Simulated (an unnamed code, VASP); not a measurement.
Given: the input of a run of VASP 6.6.1 on TiS2.

INCAR

```
SYSTEM = TiS2
ALGO = Normal ; EDIFF = 1E-6
ENCUT = 500 ; GGA_COMPAT = .False.
ISIF = 2 ; ISMEAR = -1
LASPH = .True. ; LCHARG = .False.
LREAL = .False. ; LWAVE = .False.
NBANDS = 19 ; NELM = 120
PREC = Accurate ; SIGMA = 0.05
```

KPOINTS

```
k-points
0
Gamma
  9 9 5
  0 0 0
```

Contents of POSCAR:

```
TiS2
1.0
    3.3890999812      0.0000000000      0.0000000000
   -1.6945499906      2.9350466796      0.0000000000
    0.0000000000      0.0000000000      5.6567773718
Ti S
1 2
Direct
    0.0000000000      0.0000000000      0.0000000000
    0.6666666667      0.3333333333      0.7500000000
    0.3333333333      0.6666666667      0.2500000000
```

Potentials or basis: VASP PAW LDA potentials, release 64 (Ti_sv, S).

Command:

```bash
$ cat potpaw_LDA.64/Ti_sv/POTCAR potpaw_LDA.64/S/POTCAR > POTCAR
$ mpirun -np 1 vasp_std > vasp.out
```

Question: Translate it to the unnamed code. Potentials there: all-electron LAPW, scalar-relativistic.

Answer: As run (the cutoff follows the program's own potentials):

The input input.yaml:

```yaml
crystal:
  lattice:
    - [3.3890999812, 0.0, 0.0]
    - [-1.6945499906, 2.9350466796, 0.0]
    - [0.0, 0.0, 5.6567773718]
  atoms:
    - { symbol: Ti, position: [0.0, 0.0, 0.0] }
    - { symbol: S, position: [0.6666666667, 0.3333333333, 0.75] }
    - { symbol: S, position: [0.3333333333, 0.6666666667, 0.25] }
kpoints:
  mp_grid: { grid: [9, 9, 5] }
scf:
  occupations: { method: fermi_dirac, width: 0.05 }
hamiltonian:
  xc: lda
  pseudopotentials: { kind: all_electron, lapw: { basis_error: 0.002 } }
output:
  forces: true
  stress: true
  eigenvalues: true
```

Potentials or basis: all-electron LAPW, scalar-relativistic.

Run with:

```bash
$ dft run input.yaml --threads 2 --pin off --max-ram 6144MiB --backend cpu --events-out ev --progress --plain --runs-dir out
```

Both were run:

|  | VASP | unnamed code | unnamed code less VASP |
| --- | --- | --- | --- |
| gap on the k mesh at the Fermi level (eV) | none | none | - |
| pressure (GPa) | -4.4 | -4.5 | -0.04 |
| traceless stress, the component that is largest in VASP (GPa) | 1.06 | 1.01 | -0.056 |
| rms of the force components (eV/Å) | 0.091 | 0.098 | +0.0067 |

LDA's correlation is that of Perdew and Zunger in VASP and of Perdew and Wang (1992) in the unnamed code. Atom by atom the forces differ by 0.007 eV/Å (rms over components). A gap of «none» marks a metal or a gap that the smearing closes. The unnamed code ran all-electron here, and VASP with PAW potentials.

Run times:

- unnamed code: 6.4 s of wall time on 2 threads of an AMD EPYC 7R43 (Zen 3), started by `dft run input.yaml --threads 2 --pin off --max-ram 8192MiB --backend cpu --events-out ev --progress --plain --runs-dir out`.

Each time is that of a single run on a shared host, so it is rough. A time includes anything else that the run computed. The unnamed code was a development build. These times show the scale of the cost.
